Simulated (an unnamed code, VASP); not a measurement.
## Mo2Ir in VASP and in the unnamed code

```xyz
6
Lattice="0.0000 3.6110 3.6110 3.6110 0.0000 3.6110 3.6110 3.6110 0.0000" Properties=species:S:1:pos:R:3 pbc="T T T"
Mo    0.9028    0.9028    0.9028
Mo    0.9028    2.7083    2.7083
Mo    2.7083    2.7083    0.9028
Mo    2.7083    0.9028    2.7083
Ir    3.6110    3.6110    3.6110
Ir    5.4165    5.4165    5.4165
```

Alike in both runs: task single point; functional PBE; k mesh 10 × 10 × 10; occupations gaussian, width 0.1 eV; no spin polarisation; Hubbard terms Ir d U = 8.0 eV.

|  | VASP | unnamed code |
| --- | --- | --- |
| version | VASP 6.6.1 | unnamed code |
| potentials or method | VASP PAW PBE potentials, release 64 (Mo_sv, Ir) | scalar-relativistic, plane waves, PAW |
| plane-wave cutoff (eV) | 500 | 420 |
| valence electrons in the cell | 74 | 90 |

The unnamed code gave:

| Quantity | Value |
| --- | --- |
| gap on the k mesh at the Fermi level (eV) | none |
| pressure (GPa) | 0.8 |

Task: Which values does VASP return?

Result: gap on the k mesh at the Fermi level (eV): none; pressure (GPa): -7.9.

The programs project onto different local orbitals, so the same U acts differently, and such runs can settle in different states. A gap of «none» marks a metal or a gap that the smearing closes. VASP's potentials hold 74 valence electrons a cell and the unnamed code's 90, so a difference there can come from the potentials and not from the codes. The unnamed code's warnings: filled band counts differ across k points.

Spin-orbit coupling is off throughout.

Cost of the runs:

|  | VASP | unnamed code |
| --- | --- | --- |
| wall time | not given | 21 s |
| run on | 1 core | 1 thread |
| processor | Intel Xeon 8259CL | Arm Neoverse V1 |
| launch command | `mpirun -np 1 vasp_std > vasp.out` | `dft run input.yaml --threads 1 --pin off --max-ram 2560MiB --backend cpu --events-out ev --progress --plain --runs-dir out` |

Each run was timed once on a shared host, so it is rough. A time includes anything else that the run computed. The unnamed code was a development build.
